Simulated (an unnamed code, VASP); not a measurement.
Two plane-wave programs on SiC

```
Si C
1.0
     1.54909   -2.68517    0.00000
     1.54909    2.68517    0.00000
     0.00000    0.00000   15.22205
Si C
6 6
Cartesian
  1.5491 1.7901 13.0563
  1.5491 -1.7901 5.4453
  1.5491 -0.0006 7.9841
  1.5491 0.0006 0.3730
  1.5491 -1.7907 10.5219
  1.5491 1.7907 2.9108
  1.5491 -0.0010 9.8915
  1.5491 0.0010 2.2805
  1.5491 1.7904 14.9584
  1.5491 -1.7904 7.3474
  1.5491 -1.7905 12.4241
  1.5491 1.7905 4.8131
```

Change from the starting cell: volume scaled by 1.02, ions relaxed.

Alike in both runs: functional PBE; k mesh 16 × 16 × 3; occupations fermi-dirac, width 0.02 eV; no spin polarisation.

The unnamed code relaxed the structure, and its values are those at the end. VASP's run is a single point on that final structure, the one shown.

|  | VASP | unnamed code |
| --- | --- | --- |
| version | VASP 6.6.1 | unnamed code |
| potentials or method | VASP PAW PBE potentials, release 64 (Si, C) | plane-wave PAW, scalar-relativistic |
| plane-wave cutoff (eV) | 520 | 420 |
| valence electrons in the cell | 48 | 48 |

|  | VASP | unnamed code | unnamed code less VASP |
| --- | --- | --- | --- |
| gap on the k mesh at the Fermi level (eV) | 2.02 | 2.02 | +0.002 |
| pressure (GPa) | -1.1 | -1.1 | +0.05 |

With one functional, cell and mesh, what is left measures potentials, basis and numerics. The unnamed code's warnings: stress scf threshold loose.

Cost of the runs:

|  | unnamed code | VASP |
| --- | --- | --- |
| wall time | 21 s | not given |
| run on | 4 threads | 1 core |
| processor | Intel Xeon Platinum 8375C (Ice Lake) | Intel Xeon 8259CL |
| launch command | `dft run input.yaml --threads 4 --pin off --max-ram 8192MiB --backend cpu --events-out ev --progress --plain --runs-dir out` | `mpirun -np 1 vasp_std > vasp.out` |

Each run was timed once on a shared host, so it is rough. The unnamed code's time covers its whole relaxation, of 2 steps. The unnamed code was a development build.
